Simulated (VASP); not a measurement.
CrO2:

```
Cr O
1.0
     4.42100    0.00000    0.00000
     0.00000    4.42100    0.00000
     0.00000    0.00000    2.91700
Cr O
2 4
Direct
  0.50000 0.50000 0.50000
  0.00000 0.00000 0.00000
  0.80100 0.19900 0.50000
  0.69900 0.69900 0.00000
  0.19900 0.80100 0.50000
  0.30100 0.30100 0.00000
```

Base run:

```yaml
Program: VASP 6.6.1
Functional: PBE
Potentials_or_basis: VASP PAW PBE potentials, release 64 (Cr_pv, O)
Cutoff: 520 eV
k_mesh: 6 × 6 × 9
Occupations: fermi-dirac, width 0.05 eV
Spin: collinear spin, ferromagnetic start
Starting_moments: "[1.62, 1.3, 0.0, 0.0, 0.0, 0.0] μB"
```

Its results: pressure 3.0 GPa; net moment 4.00 μB per cell; site moments Cr +2.10; O -0.07 μB; largest force 0.262 eV/Å.

Q: The run is repeated on the same cell with these changes: spin from collinear spin, ferromagnetic start to collinear spin, ferrimagnetic start; moments at the start from [1.62, 1.3, 0.0, 0.0, 0.0, 0.0] to [3.0, -1.5, 0.0, 0.0, 0.0, 0.0]. What comes out?

A: Pressure 1.3 GPa; net moment 2.59 μB per cell; site moments Cr +2.11, +0.60; O -0.07, -0.03 (each value once) μB; largest force 0.269 eV/Å.

Caveats: the cell stands under pressure (at least some runs); the run started ferromagnetic, and an antiferromagnetic order may lie lower in energy (at least some runs); the stress differs along the axes, from -4 to 4 GPa (at least some runs).

Of two timed runs behind this (PBE single point; inputs of 6 atoms), the shorter took 1.9 min of wall time and the longer 5.1 min, on one MPI rank of Intel Xeon 6975P-C (Granite Rapids). Launch command: `mpirun -np 1 vasp_std > vasp.out`. The hosts were shared with other jobs.
